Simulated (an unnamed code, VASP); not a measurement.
One calculation of CdF2, two programs

Contents of POSCAR:

```
CdF2
1.0
    0.0000000000      2.6940000000      2.6940000000
    2.6940000000      0.0000000000      2.6940000000
    2.6940000000      2.6940000000      0.0000000000
Cd F
1 2
Direct
    0.0000000000      0.0000000000      0.0000000000
    0.7500000000      0.7500000000      0.7500000000
    0.2500000000      0.2500000000      0.2500000000
```

Contents of INCAR.step1:

```
  PREC = Accurate
  ENCUT = 520
  EDIFF = 1E-5
  ISMEAR = -1
  SIGMA = 0.05
  LREAL = False
  LASPH = True
  NELM = 60
  ALGO = Normal
  ISIF = 2
  LWAVE = True
  LCHARG = False
  NBANDS = 20
  GGA = PE
```

Contents of INCAR.step2:

```
  PREC = Accurate
  ENCUT = 520
  EDIFF = 1E-7
  ISMEAR = -1
  SIGMA = 0.05
  LREAL = False
  LASPH = True
  NELM = 60
  ALGO = Normal
  ISIF = 2
  LWAVE = False
  LCHARG = False
  GGA = PE
  LHFCALC = True
  HFSCREEN = 0.2079
  PRECFOCK = Normal
  NBANDS = 20
  ISTART = 1
```

The input KPOINTS:

```
regular mesh
0
Gamma
  5 5 5
```

The input input.yaml:

```yaml
crystal:
  lattice:
    - [0.0, 2.694, 2.694]
    - [2.694, 0.0, 2.694]
    - [2.694, 2.694, 0.0]
  atoms:
    - { symbol: Cd, position: [0.0, 0.0, 0.0] }
    - { symbol: F, position: [0.75, 0.75, 0.75] }
    - { symbol: F, position: [0.25, 0.25, 0.25] }
hamiltonian:
  xc: hse06
  pseudopotentials: { kind: paw }
kpoints:
  mp_grid: { grid: [5, 5, 5] }
  band_path:
    path:
      - [[0.0, 0.0, 0.0], [0.5, 0.0, 0.5], [0.5, 0.25, 0.75], [0.375, 0.375, 0.75], [0.0, 0.0, 0.0], [0.5, 0.5, 0.5], [0.625, 0.25, 0.625], [0.5, 0.25, 0.75], [0.5, 0.5, 0.5], [0.375, 0.375, 0.75]]
      - [[0.625, 0.25, 0.625], [0.5, 0.0, 0.5]]
    npoints: 4
scf:
  occupations: { method: fermi_dirac, width: 0.05 }
  n_extra_bands: 7
output:
  forces: true
  stress: true
  eigenvalues: true
  fatbands: false
```

Alike in both runs: functional HSE06; k mesh 5 × 5 × 5; occupations fermi-dirac, width 0.05 eV; no spin polarisation.

```csv
,VASP,unnamed code
version,VASP 6.6.1,unnamed code
potentials or method,"VASP PAW PBE potentials, release 64 (Cd, F)",unnamed-code PAW
plane-wave cutoff (eV),520,420
valence electrons in the cell,26,34
task,single point,band structure
```

|  | VASP | unnamed code | unnamed code less VASP |
| --- | --- | --- | --- |
| gap on the k mesh at the Fermi level (eV) | 5.25 | 5.30 | +0.046 |
| least direct gap on the mesh (eV) | 5.74 | 5.79 | +0.048 |
| pressure (GPa) | 2.7 | 1.8 | -0.93 |

VASP's potentials hold 26 valence electrons a cell and the unnamed code's 34, so a difference there can come from the potentials and not from the codes.

Noted on the unnamed code's run: the k mesh misses the band edges, so the gap on the mesh is wider than the one along the path.

Time and hardware:

|  | VASP | unnamed code |
| --- | --- | --- |
| wall time | not given | 32 s |
| run on | 1 core | 2 threads |
| processor | virtual AMD Turin | AMD EPYC 7R13 (Zen 3) |
| GPUs | none | 1 NVIDIA H100 GPU |
| launch command | `mpirun -np 1 vasp_std > vasp.out` | not recorded |

Each run was timed once on a host shared with other jobs, which can slow it. A time includes anything else that the run computed. The unnamed code was a development build. These times show the scale of the cost.
